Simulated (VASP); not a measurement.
# InSb3 (Fm-3m) in VASP: single point with PBEsol

Aim: the single point of InSb3 with PBEsol.

Program: VASP 6.6.1. These are calculated values, not measurements. Logs are shortened: lines on timing, memory, paths and dates and some standing lists are left out, and cuts for length are marked.

## 1. The cell of the first run

Symmetry: Fm-3m, No. 225, cubic system. Conventional cell: a = 7.448 Å, b = 7.448 Å, c = 7.448 Å, α = 90.00°, β = 90.00°, γ = 90.00°. In (site symmetry m-3m) has 14 Sb at 3.23 to 3.72 Å within 4.2 Å. Within 4.2 Å of Sb (site symmetry -43m) lie 4 In at 3.23 Å and 10 Sb at 3.23 to 3.72 Å. Within 4.2 Å of Sb (site symmetry m-3m) lie 8 Sb at 3.23 Å and 6 In at 3.72 Å.

## 2. Single point, PBEsol

INCAR

```
SYSTEM = InSb3
PREC     = Accurate       ! precision mode
ENCUT    = 500            ! plane-wave cutoff, eV
EDIFF    = 1E-6           ! SCF threshold, eV
ISMEAR   = 0              ! smearing method
SIGMA    = 0.1            ! smearing width, eV
LREAL    = .FALSE.        ! projectors in reciprocal space
LASPH    = .TRUE.         ! aspherical terms in the spheres
NELM     = 120            ! most SCF steps
ALGO     = Normal         ! electronic algorithm
ISIF     = 2              ! what is computed and relaxed
LWAVE    = .FALSE.        ! write WAVECAR
LCHARG   = .TRUE.         ! write CHGCAR
GGA      = PS             ! functional
LELF     = .TRUE.         ! ELF
LVHAR    = .TRUE.       
NBANDS   = 22             ! bands
GGA_COMPAT= .FALSE.
```

KPOINTS

```
Automatic mesh
0
G
  10 10 10
  0 0 0
```

POSCAR

```
InSb3
1.0
    0.0000000000      3.7240648291      3.7240648291
    3.7240648291      0.0000000000      3.7240648291
    3.7240648291      3.7240648291      0.0000000000
In Sb
1 3
Direct
    0.0000000000      0.0000000000      0.0000000000
    0.2500000000      0.2500000000      0.2500000000
    0.7500000000      0.7500000000      0.7500000000
    0.5000000000      0.5000000000      0.5000000000
```

Potentials or basis: VASP PAW PBE potentials, release 64 (In_d, Sb).

The run is started by

```bash
$ cat potpaw_PBE.64/In_d/POTCAR potpaw_PBE.64/Sb/POTCAR > POTCAR
$ mpirun -np 1 vasp_std > vasp.out
```

OUTCAR:

```text
SYSTEM = InSb3
   PREC = Accurate
   ENCUT = 500
   EDIFF = 1E-6
   ISMEAR = 0
   LREAL = .FALSE.
   LASPH = .TRUE.
   NELM = 120
   ISIF = 2
   GGA = PS

 ion  position               nearest neighbor table
   1  0.000  0.000  0.000-   2 3.23   3 3.23   3 3.23   3 3.23   3 3.23   2 3.23   2 3.23   2 3.23
                             4 3.72   4 3.72   4 3.72   4 3.72   4 3.72   4 3.72
   2  0.250  0.250  0.250-   1 3.23   4 3.23   1 3.23   1 3.23   1 3.23   4 3.23   4 3.23   4 3.23
                             3 3.72   3 3.72   3 3.72   3 3.72   3 3.72   3 3.72
   3  0.750  0.750  0.750-   1 3.23   4 3.23   4 3.23   4 3.23   4 3.23   1 3.23   1 3.23   1 3.23
                             2 3.72   2 3.72   2 3.72   2 3.72   2 3.72   2 3.72
   4  0.500  0.500  0.500-   2 3.23   3 3.23   2 3.23   2 3.23   2 3.23   3 3.23   3 3.23   3 3.23
                             1 3.72   1 3.72   1 3.72   1 3.72   1 3.72   1 3.72

  LATTYP: Found a face centered cubic cell.
 ALAT       =     7.4481296582

  Lattice vectors:

 A1 = (   0.0000000000,   3.7240648291,   3.7240648291)
 A2 = (   3.7240648291,   0.0000000000,   3.7240648291)
 A3 = (   3.7240648291,   3.7240648291,   0.0000000000)

Analysis of symmetry for initial positions (statically):
=====================================================================
 Subroutine PRICEL returns:
 Original cell was already a primitive cell.

 Routine SETGRP: Setting up the symmetry group for a
 face centered cubic supercell.

 Subroutine GETGRP returns: Found 48 space group operations
 (whereof 48 operations were pure point group operations)
 out of a pool of 48 trial point group operations.

The static configuration has the point symmetry O_h .

Analysis of symmetry for dynamics (positions and initial velocities):
=====================================================================
 Subroutine PRICEL returns:
 Original cell was already a primitive cell.

 Routine SETGRP: Setting up the symmetry group for a
 face centered cubic supercell.

 Subroutine GETGRP returns: Found 48 space group operations
 (whereof 48 operations were pure point group operations)
 out of a pool of 48 trial point group operations.

The dynamic configuration has the point symmetry O_h .

 Subroutine INISYM returns: Found 48 space group operations
 (whereof 48 operations are pure point group operations),
 and found     1 'primitive' translations

----------------------------------------------------------------------------------------

                                     Primitive cell

  volume of cell :     103.2956

  direct lattice vectors                    reciprocal lattice vectors
     0.000000000  3.724064829  3.724064829    -0.134261895  0.134261895  0.134261895
     3.724064829  0.000000000  3.724064829     0.134261895 -0.134261895  0.134261895
     3.724064829  3.724064829  0.000000000     0.134261895  0.134261895 -0.134261895

  length of vectors
     5.266622988  5.266622988  5.266622988     0.232548423  0.232548423  0.232548423

  position of ions in fractional coordinates (direct lattice)
     0.000000000  0.000000000  0.000000000
     0.250000000  0.250000000  0.250000000
     0.750000000  0.750000000  0.750000000
     0.500000000  0.500000000  0.500000000

  ion indices of the primitive-cell ions
   primitive index   ion index
                 1           1
                 2           2
                 3           3
                 4           4

----------------------------------------------------------------------------------------

 KPOINTS: Automatic mesh

Automatic generation of k-mesh.
 Grid dimensions read from file:
 generate k-points for:   10   10   10

 Generating k-lattice:

  Cartesian coordinates                     Fractional coordinates (reciprocal lattice)
    -0.013426189  0.013426189  0.013426189     0.100000000  0.000000000  0.000000000
     0.013426189 -0.013426189  0.013426189     0.000000000  0.100000000  0.000000000
     0.013426189  0.013426189 -0.013426189     0.000000000  0.000000000  0.100000000

  Length of vectors
     0.023254842  0.023254842  0.023254842

  Shift w.r.t. Gamma in fractional coordinates (k-lattice)
     0.000000000  0.000000000  0.000000000

 Subroutine IBZKPT returns following result:
 ===========================================

 Found     47 irreducible k-points:

 Following reciprocal coordinates:
            Coordinates               Weight
  0.000000  0.000000  0.000000      1.000000
  0.100000  0.000000  0.000000      8.000000
  0.200000  0.000000  0.000000      8.000000
  0.300000  0.000000  0.000000      8.000000
  0.400000  0.000000  0.000000      8.000000
  0.500000  0.000000  0.000000      4.000000
[... 16 lines left out ...]
  0.300000  0.300000  0.000000      6.000000
  0.400000  0.300000  0.000000     24.000000
 [... further k-points ...]
   k-points           NKPTS =     47   k-points in BZ     NKDIM =     47   number of bands    NBANDS=     22
   number of dos      NEDOS =    301   number of ions     NIONS =      4
   total plane-waves  NPLWV =  64000
   dimension x,y,z NGX =    40 NGY =   40 NGZ =   40
   dimension x,y,z NGXF=    80 NGYF=   80 NGZF=   80
   ions per type =               1   3
   NGX,Y,Z   is equivalent  to a cutoff of  12.63, 12.63, 12.63 a.u.
   NGXF,Y,Z  is equivalent  to a cutoff of  25.25, 25.25, 25.25 a.u.
 SYSTEM =  InSb3
   PREC   = accura    normal or accurate (medium, high low for compatibility)
   ISTART =      0    job   : 0-new  1-cont  2-samecut
   ICHARG =      2    charge: 1-file 2-atom 10-const
   ISPIN  =      1    spin polarized calculation?
   LNONCOLLINEAR =      F non collinear calculations
   LSORBIT =      F    spin-orbit coupling
   LASPH  =      T    aspherical Exc in radial PAW
   ENCUT  =  500.0 eV  36.75 Ry    6.06 a.u.   9.60  9.60  9.60*2*pi/ulx,y,z
   NELM   =    120;   NELMIN=  2; NELMDL= -5     # of ELM steps
   EDIFF  = 0.1E-05   stopping-criterion for ELM
   LREAL  =      F    real-space projection
   EDIFFG = 0.1E-04   stopping-criterion for IOM
   NSW    =      0    number of steps for IOM
   IBRION =     -1    ionic relax: 0-MD 1-quasi-New 2-CG
   NFREE  =      0    steps in history (QN), initial steepest desc. (CG)
   ISIF   =      2    stress and relaxation
   ISYM   =      2    0-nonsym 1-usesym 2-fastsym
   POTIM  = 0.5000    time-step for ionic-motion
   TEBEG  =    0.0;   TEEND  =   0.0 temperature during run
   PSTRESS=    0.0 pullay stress
   NELECT =      28.0000    total number of electrons
   NUPDOWN=      -1.0000    fix difference up-down
   EMIN   =  10.00;   EMAX   =-10.00  energy-range for DOS
   EFERMI =   0.00;   METHOD = LEGACY
   ISMEAR =     0;   SIGMA  =   0.10  broadening in eV -4-tet -1-fermi 0-gaus
   EFERMI_NEDOS =   21; number of points for ismear=-14 and -15
   IALGO  =     38    algorithm
   IMIX   =      4    mixing-type and parameters
     AMIX     =   0.40;   BMIX     =  1.00
     AMIX_MAG =   1.60;   BMIX_MAG =  1.00
  volume/ion in A,a.u.               =      25.82       174.27
  Fermi-wavevector in a.u.,A,eV,Ry     =   1.059498  2.002162 15.273039  1.122537
  Thomas-Fermi vector in A             =   2.194846
   LORBIT       =      0    0 simple, 1 ext, 2 COOP (PROOUT), +10 PAW based schemes
   GGA     = PS    functional components
   LHFCALC =     F    Hartree Fock is set to
   AEXX    =    0.0000 exact exchange contribution
   IVDW    =     0    specifies the selected vdW correction
   LEPSILON=     F    determine dielectric tensor
   LRPA    =     F    only Hartree local field effects (RPA)
 non-spin polarized calculation
 Gauss-broadening in eV      SIGMA  =   0.10
  energy-cutoff  :      500.00
  volume of cell :      103.30
 maximum number of plane-waves:      2685
 NGX is ok and might be reduce to    40

 number of electron      28.0000005 magnetization

 Free energy of the ion-electron system (eV)
  ---------------------------------------------------
  ext. energy  EPLUGINS =         0.00000000
  ---------------------------------------------------
  free energy    TOTEN  =       -16.16613119 eV

  energy without entropy =      -16.15806492  energy(sigma->0) =      -16.16209805

 E-fermi :   8.4996     XC(G=0): -10.5044

 val. band max:        8.4920343761   @ k =  -0.3000   0.1000   0.0000
 cond. band min:       8.5594384549   @ k =   0.5000   0.0000   0.0000
 fundamental gap:      0.0674040788
 Fermi energy:         8.4995697820

 k-point     1 :       0.0000    0.0000    0.0000
  band No.  band energies     occupation
      1      -5.9254      2.00000
      2      -5.9254      2.00000
      3      -5.9254      2.00000
      4      -5.8859      2.00000
      5      -5.8859      2.00000
      6      -4.1277      2.00000
[... 14 lines left out ...]
     21      15.6986      0.00000
     22      15.6986      0.00000

 k-point     2 :       0.1000    0.0000    0.0000
  band No.  band energies     occupation
      1      -5.9272      2.00000
      2      -5.9246      2.00000
      3      -5.9246      2.00000
      4      -5.8862      2.00000
      5      -5.8862      2.00000
      6      -4.0492      2.00000
[... 14 lines left out ...]
     21      14.9521      0.00000
     22      15.5015      0.00000

 k-point     3 :       0.2000    0.0000    0.0000
  band No.  band energies     occupation
      1      -5.9323      2.00000
      2      -5.9226      2.00000
      3      -5.9226      2.00000
      4      -5.8867      2.00000
      5      -5.8867      2.00000
      6      -3.8147      2.00000
[... 14 lines left out ...]
     21      13.4752      0.00000
     22      14.8280      0.00000

 k-point     4 :       0.3000    0.0000    0.0000
  band No.  band energies     occupation
      1      -5.9393      2.00000
      2      -5.9203      2.00000
      3      -5.9203      2.00000
      4      -5.8872      2.00000
      5      -5.8872      2.00000
      6      -3.4304      2.00000
[... 14 lines left out ...]
     21      13.5999      0.00000
     22      14.3742      0.00000

 k-point     5 :       0.4000    0.0000    0.0000
  band No.  band energies     occupation
      1      -5.9454      2.00000
      2      -5.9188      2.00000
      3      -5.9188      2.00000
      4      -5.8873      2.00000
      5      -5.8873      2.00000
      6      -2.9275      2.00000
[... 14 lines left out ...]
     21      13.8633      0.00000
     22      15.6984      0.00000

 k-point     6 :       0.5000    0.0000    0.0000
  band No.  band energies     occupation
      1      -5.9478      2.00000
      2      -5.9183      2.00000
      3      -5.9183      2.00000
      4      -5.8873      2.00000
      5      -5.8873      2.00000
      6      -2.5516      2.00000
[... 14 lines left out ...]
     21      14.5762      0.00000
     22      17.0524      0.00000

 k-point     7 :       0.1000    0.1000    0.0000
  band No.  band energies     occupation
      1      -5.9285      2.00000
      2      -5.9239      2.00000
      3      -5.9239      2.00000
      4      -5.8871      2.00000
      5      -5.8856      2.00000
      6      -4.0230      2.00000
[... 324 lines left out ...]
      6      -2.3308      2.00000
[... 14 lines left out ...]
     21      13.9790      0.00000
     22      16.6504      0.00000

 k-point    21 :      -0.3000    0.2000    0.0000
  band No.  band energies     occupation
      1      -5.9380      2.00000
      2      -5.9263      2.00000
      3      -5.9167      2.00000
      4      -5.8899      2.00000
      5      -5.8887      2.00000
      6      -2.8304      2.00000
[... 14 lines left out ...]
     21      14.0741      0.00000
     22      15.5258      0.00000

 k-point    22 :      -0.2000    0.2000    0.0000
  band No.  band energies     occupation
      1      -5.9362      2.00000
      2      -5.9241      2.00000
      3      -5.9191      2.00000
      4      -5.8889      2.00000
      5      -5.8878      2.00000
      6      -3.2994      2.00000
[... 14 lines left out ...]
     21      14.2785      0.00000
     22      14.6083      0.00000

 k-point    23 :       0.3000    0.3000    0.0000
  band No.  band energies     occupation
      1      -5.9470      2.00000
      2      -5.9149      2.00000
      3      -5.9149      2.00000
      4      -5.8969      2.00000
      5      -5.8836      2.00000
      6      -3.1943      2.00000
[... 14 lines left out ...]
     21      12.9744      0.00000
     22      12.9744      0.00000

 k-point    24 :       0.4000    0.3000    0.0000
  band No.  band energies     occupation
      1      -5.9501      2.00000
      2      -5.9144      2.00000
      3      -5.9128      2.00000
      4      -5.8992      2.00000
      5      -5.8835      2.00000
      6      -2.8169      2.00000
[... 14 lines left out ...]
     21      13.1422      0.00000
     22      13.3334      0.00000

 [... further k-points ...]

------------------------ aborting loop because EDIFF is reached ----------------------------------------

  FORCE on cell =-STRESS in cart. coord.  units (eV):
  Direction    XX          YY          ZZ          XY          YZ          ZX
  --------------------------------------------------------------------------------------
  -------------------------------------------------------------------------------------
  Total       -0.0111800     -0.0111800     -0.0111800      0.0000000     -0.0000000      0.0000000
  in kB       -0.1734086     -0.1734086     -0.1734086      0.0000000     -0.0000000      0.0000000
  external PRESSURE =      -0.1734086 kB  Pullay stress =       0.0000000 kB

 VOLUME and BASIS-vectors are now :
 -----------------------------------------------------------------------------
  energy-cutoff  :      500.00
  volume of cell :      103.30
      direct lattice vectors                 reciprocal lattice vectors
     0.000000000  3.724064829  3.724064829    -0.134261895  0.134261895  0.134261895
     3.724064829  0.000000000  3.724064829     0.134261895 -0.134261895  0.134261895
     3.724064829  3.724064829  0.000000000     0.134261895  0.134261895 -0.134261895

 POSITION                                       TOTAL-FORCE (eV/Angst)
 -----------------------------------------------------------------------------------
      0.00000      0.00000      0.00000        -0.000000      0.000000     -0.000000
      1.86203      1.86203      1.86203         0.000000      0.000000      0.000000
      5.58610      5.58610      5.58610        -0.000000     -0.000000     -0.000000
      3.72406      3.72406      3.72406        -0.000000      0.000000     -0.000000
 -----------------------------------------------------------------------------------
    total drift:                               -0.000000      0.000000      0.000000

  FREE ENERGIE OF THE ION-ELECTRON SYSTEM (eV)
  ---------------------------------------------------
  free  energy   TOTEN  =       -16.1661311870 eV

  energy  without entropy=      -16.1580649195  energy(sigma->0) =      -16.16209805
```

Wall time 1.7 min (1 thread of Intel Xeon 8481C, shared host); peak memory 0.29 GiB.

What came out:

```yaml
Free_energy: -16.1661 eV
Pressure: 0.0 GPa
Band_gap_on_the_k_mesh: zero (bands 14 and 15 overlap by 3.33 eV)
```

Caveat: the PAW data sets were made with another functional, which shifts forces and pressure a little; spin-orbit coupling is left out, which moves the levels of the heavy elements.

The gap in the log of VASP goes by the Fermi energy; the results here count the filled bands.